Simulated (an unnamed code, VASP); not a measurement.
# One calculation of Zr3Ag, two programs

The input INCAR:

```
SYSTEM = Zr3Ag
  PREC = Accurate
  ENCUT = 520
  EDIFF = 1E-8
  ISMEAR = -1
  SIGMA = 0.05
  LREAL = .False.
  LASPH = .True.
  NELM = 60
  ALGO = Normal
  ISIF = 2
  LWAVE = .False.
  LCHARG = .False.
  LEFG = .True.
  NBANDS = 32
```

The input KPOINTS:

```
Automatic mesh
0
Gamma
  7 7 8
  0 0 0
```

POSCAR

```
Zr3Ag
1.0
    4.5660000000      0.0000000000      0.0000000000
    0.0000000000      4.5660000000      0.0000000000
    0.0000000000      0.0000000000      4.0657200000
Zr Ag
3 1
Direct
    0.5000000000      0.5000000000      0.0000000000
    0.0000000000      0.5000000000      0.5000000000
    0.5000000000      0.0000000000      0.5000000000
    0.0000000000      0.0000000000      0.0000000000
```

Input for the unnamed code:

```yaml
crystal:
  lattice:
    - [4.566, 0.0, 0.0]
    - [0.0, 4.566, 0.0]
    - [0.0, 0.0, 4.06572]
  atoms:
    - { symbol: Zr, position: [0.5, 0.5, 0.0] }
    - { symbol: Zr, position: [0.0, 0.5, 0.5] }
    - { symbol: Zr, position: [0.5, 0.0, 0.5] }
    - { symbol: Ag, position: [0.0, 0.0, 0.0] }
kpoints:
  mp_grid: { grid: [7, 7, 8] }
scf:
  occupations: { method: fermi_dirac, width: 0.05 }
hamiltonian:
  xc: lda
  pseudopotentials: { kind: all_electron, datasets: crystal }
output:
  forces: true
  stress: true
  eigenvalues: true
  efg: { contact_densities: true }
```

Change from the starting cell: zz strain of +2 %, crystal datasets.

Alike in both runs: task electric field gradients; functional LDA; k mesh 7 × 7 × 8; occupations fermi-dirac, width 0.05 eV; no spin polarisation.

|  | VASP | unnamed code |
| --- | --- | --- |
| version | VASP 6.6.1 | unnamed code |
| potentials or method | VASP PAW LDA potentials, release 64 (Zr_sv, Ag), cutoff 520 eV | all-electron PAW with datasets made for the crystal, scalar-relativistic |

```tsv
	VASP	unnamed code	unnamed code less VASP
pressure (GPa)	-6.6	-6.7	-0.13
traceless stress, the component that is largest in VASP (GPa)	1.79	1.80	+0.010
size of Vzz on the site where it differs most (V/Å²)	33.0	26.7	-6.29
```

LDA's correlation is that of Perdew and Zunger in VASP and of Perdew and Wang (1992) in the unnamed code. The unnamed code ran all-electron here, and VASP with PAW potentials.

Run times:

|  | unnamed code | VASP |
| --- | --- | --- |
| wall time | 18 s | not given |
| run on | 1 thread | 1 core |
| processor | Intel Xeon 6975P-C (Granite Rapids) | Intel Xeon Platinum 8559C (Emerald Rapids) |
| launch command | `dft run input.yaml --threads 1 --pin off --max-ram 4096MiB --backend cpu --events-out ev --progress --plain --runs-dir out` | `mpirun -np 1 vasp_std > vasp.out` |

Each run was timed once on a host shared with other jobs, which can slow it. A run may also have computed things that aren't shown. The unnamed code was a development build.
